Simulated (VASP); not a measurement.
Wanted: the native input for a VASP 6.6.1 run.

* Task: single point
* Functional: PBE0
* Potentials or basis: VASP PAW PBE potentials, release 64 (Pb_d, Te)
* Cutoff: 520 eV
* k mesh: 6 × 6 × 6
* Occupations: fermi-dirac, width 0.05 eV
* Spin: no spin polarisation
* Dipole correction: no
* Grid for exact exchange (PRECFOCK): Normal
* Further INCAR settings: ALGO = Normal; EDIFF = 1e-06; NBANDS = 17
* Share of exact exchange: 0.25

Crystal: TePb.

```xyz
2
Lattice="0.0000 3.2310 3.2310 3.2310 0.0000 3.2310 3.2310 3.2310 0.0000" Properties=species:S:1:pos:R:3 pbc="T T T"
Pb    0.0000    0.0000    0.0000
Te    3.2310    3.2310    3.2310
```

The input as run:

POSCAR

```
TePb
1.0
    0.0000000000      3.2310000000      3.2310000000
    3.2310000000      0.0000000000      3.2310000000
    3.2310000000      3.2310000000      0.0000000000
Pb Te
1 1
Direct
    0.0000000000      0.0000000000      0.0000000000
    0.5000000000      0.5000000000      0.5000000000
```

INCAR.step1

```
PREC = Accurate ; ENCUT = 520
EDIFF = 1E-5 ; ISMEAR = -1
SIGMA = 0.05 ; LREAL = False
LASPH = True ; NELM = 60
ALGO = Normal ; ISIF = 2
LWAVE = True ; LCHARG = False
NBANDS = 17 ; GGA = PE
KPAR = 2
```

INCAR.step2

```
PREC = Accurate ; ENCUT = 520
EDIFF = 1E-6 ; ISMEAR = -1
SIGMA = 0.05 ; LREAL = False
LASPH = True ; NELM = 60
ALGO = Normal ; ISIF = 2
LWAVE = False ; LCHARG = False
GGA = PE ; LHFCALC = True
AEXX = 0.25 ; PRECFOCK = Normal
NBANDS = 17 ; ISTART = 1
KPAR = 2
```

KPOINTS

```
regular mesh
0
Gamma
  6 6 6
```

Potentials or basis: VASP PAW PBE potentials, release 64 (Pb_d, Te).

Command:

```sh
$ cat potpaw_PBE.64/Pb_d/POTCAR potpaw_PBE.64/Te/POTCAR > POTCAR
$ cp INCAR.step1 INCAR
$ mpirun -np 2 vasp_std > vasp.out
$ cp INCAR.step2 INCAR
$ mpirun -np 2 vasp_std > vasp.out
```

It gave:

The pressure is 1.0 GPa and the band gap on the k mesh is 1.65 eV.

Caveat: the PAW data sets were made with another functional, which shifts forces and pressure a little; spin-orbit coupling is left out, which moves the levels of the heavy elements.

Run time: 50 min on 2 MPI ranks on Intel(R) Xeon(R) Platinum 8488C (Sapphire Rapids), on a shared host, peak memory 0.24 GiB a rank.
